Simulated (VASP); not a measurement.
The system is AcAs.

```
CELL_PARAMETERS angstrom
0.00000 3.52635 3.52635
3.52635 0.00000 3.52635
3.52635 3.52635 0.00000
ATOMIC_POSITIONS crystal
Ac 0.00000 0.00000 0.00000
As 0.25000 0.25000 0.25000
```

Base run:

```yaml
Program: VASP 6.6.1
Functional: PBEsol
Potentials_or_basis: VASP PAW PBE potentials, release 64 (Ac, As)
Cutoff: 500 eV
k_mesh: 8 × 8 × 8
Occupations: gaussian, width 0.05 eV
Spin: no spin polarisation
```

Its results: band gap on the k mesh 0.98 eV (least direct gap 1.39 eV); pressure -1.4 GPa.

**Question.** The run is repeated on the same cell with these changes: functional from PBEsol to PBE. What comes out?

**Answer.** Band gap on the k mesh 1.10 eV (least direct gap 1.47 eV); pressure 0.0 GPa.

PBE binds less tightly than PBEsol, so the same cell stands under more pressure.

Caveats: spin-orbit coupling is left out, which moves the levels of the heavy elements; the PAW data sets were made with another functional, which shifts forces and pressure a little (at least some runs).

A k mesh can miss the band edges.

Wall-clock times with 2 atoms in the input: PBEsol single point, 72 s; PBE single point, 78 s. They ran on one MPI rank of Intel Xeon 8259CL. Launch command: `mpirun -np 1 vasp_std > vasp.out`. This isn't a like-for-like benchmark. The hosts were shared with other jobs, which can slow a run.
